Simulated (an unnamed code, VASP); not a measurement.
# Hf2ZrS6: VASP beside the unnamed code

```
Zr Hf S
1.0
    -3.17214    5.49430    0.00000
    -6.34427    0.00000    0.00000
    -3.17214    1.83143    6.82470
Zr Hf S
1 2 6
Direct
  0.50000 0.50000 0.50000
  0.16667 0.16667 0.50000
  0.83333 0.83333 0.50000
  0.23501 0.57068 0.28796
  0.57068 0.90635 0.28796
  0.90635 0.23501 0.28796
  0.09365 0.76499 0.71204
  0.42932 0.09365 0.71204
  0.76499 0.42932 0.71204
```

Alike in both runs: task single point; functional PBE; k mesh 4 × 4 × 4; occupations gaussian, width 0.1 eV; no spin polarisation.

|  | VASP | unnamed code |
| --- | --- | --- |
| version | VASP 6.6.1 | unnamed code |
| potentials or method | VASP PAW PBE potentials, release 64 (Zr_sv, Hf_pv, S) | scalar-relativistic, plane waves, PAW |
| plane-wave cutoff (eV) | 520 | 420 |
| valence electrons in the cell | 68 | 100 |

|  | VASP | unnamed code | unnamed code less VASP |
| --- | --- | --- | --- |
| gap on the k mesh at the Fermi level (eV) | 1.21 | 1.20 | -0.009 |
| least direct gap on the mesh (eV) | 1.67 | 1.67 | -0.002 |
| pressure (GPa) | -0.3 | 0.0 | +0.34 |
| traceless stress, the component that is largest in VASP (GPa) | 0.06 | 0.01 | -0.055 |
| rms of the force components (eV/Å) | 0.025 | 0.001 | -0.0246 |

Atom by atom the forces differ by 0.026 eV/Å (rms over components). VASP's potentials hold 68 valence electrons a cell and the unnamed code's 100, so a difference there can come from the potentials and not from the codes.

Neither program's run includes spin-orbit coupling.

How long it took:

- unnamed code: 11 s of wall time on 1 thread of an Arm Neoverse V2, started by `dft run input.yaml --threads 1 --pin off --max-ram 2560MiB --backend cpu --events-out ev --progress --plain --runs-dir out`.

Each run was timed once on a host shared with other jobs, which can slow it. A run may also have computed things that aren't shown. The unnamed code was a development build.
